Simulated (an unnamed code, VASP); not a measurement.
**One calculation of GaAs, two programs**

The input POSCAR:

```
GaAs
1.0
    0.0000000000      2.8266500000      2.8266500000
    2.8266500000      0.0000000000      2.8266500000
    2.8266500000      2.8266500000      0.0000000000
Ga As
1 1
Direct
    0.0000000000      0.0000000000      0.0000000000
    0.2500000000      0.2500000000      0.2500000000
```

The input INCAR.step1:

```
SYSTEM = GaAs
  PREC = Accurate
  ENCUT = 400
  EDIFF = 1E-5
  ISMEAR = 0
  SIGMA = 0.01
  LREAL = .FALSE.
  LASPH = .TRUE.
  NELM = 120
  ALGO = Normal
  ISIF = 2
  LWAVE = .TRUE.
  LCHARG = .FALSE.
  GGA = PE
  NBANDS = 16
  GGA_COMPAT = .FALSE.
```

Contents of INCAR.step2:

```
SYSTEM = GaAs
  PREC = Accurate
  ENCUT = 400
  EDIFF = 1E-6
  ISMEAR = 0
  SIGMA = 0.01
  LREAL = .FALSE.
  LASPH = .TRUE.
  NELM = 120
  ALGO = Normal
  ISIF = 2
  LWAVE = .FALSE.
  LCHARG = .FALSE.
  GGA = PE
  LHFCALC = .TRUE.
  HFSCREEN = 0.2079
  PRECFOCK = Normal
  ISTART = 1
  NBANDS = 16
  GGA_COMPAT = .FALSE.
```

Contents of KPOINTS:

```
regular mesh
0
G
  6 6 6
  0 0 0
```

Input for the unnamed code:

```yaml
crystal:
  lattice:
    - [0.0, 2.82665, 2.82665]
    - [2.82665, 0.0, 2.82665]
    - [2.82665, 2.82665, 0.0]
  atoms:
    - { symbol: Ga, position: [0.0, 0.0, 0.0] }
    - { symbol: As, position: [0.25, 0.25, 0.25] }
scf:
  occupations: { method: gaussian, width: 0.01 }
  n_extra_bands: 12
output:
  eigenvalues: true
  eigenstates: { kpoints: [[0, 0, 0]], e_range: [-2, 2] }
hamiltonian:
  xc: hse06
kpoints:
  mp_grid: { grid: [6, 6, 6] }
```

Alike in both runs: task single point; functional HSE06; k mesh 6 × 6 × 6; occupations gaussian, width 0.01 eV; no spin polarisation.

|  | VASP | unnamed code |
| --- | --- | --- |
| version | VASP 6.6.1 | unnamed code |
| potentials or method | VASP PAW PBE potentials, release 64 (Ga_d, As) | scalar-relativistic, plane waves, PAW |
| plane-wave cutoff (eV) | 400 | 420 |
| valence electrons in the cell | 18 | 28 |

|  | VASP | unnamed code | unnamed code less VASP |
| --- | --- | --- | --- |
| gap on the k mesh at the Fermi level (eV) | 1.42 | 1.42 | +0.004 |
| least direct gap on the mesh (eV) | 1.42 | 1.42 | +0.004 |

VASP's potentials hold 18 valence electrons a cell and the unnamed code's 28, so a difference there can come from the potentials and not from the codes.

Cost of the runs:

|  | unnamed code | VASP |
| --- | --- | --- |
| wall time | 17 s | not given |
| run on | 4 threads | 1 core |
| processor | Intel Xeon Platinum 8259CL (Skylake/Cascade Lake) | Intel Xeon 8259CL |
| launch command | `dft run input.yaml --threads 4 --pin off --max-ram 16384MiB --backend cpu --events-out ev --progress --plain --runs-dir out` | `mpirun -np 1 vasp_std > vasp.out` |

Each time is that of a single run on a host shared with other jobs, which can slow it. A run may also have computed things that aren't shown. The unnamed code was a development build. These times show the scale of the cost.
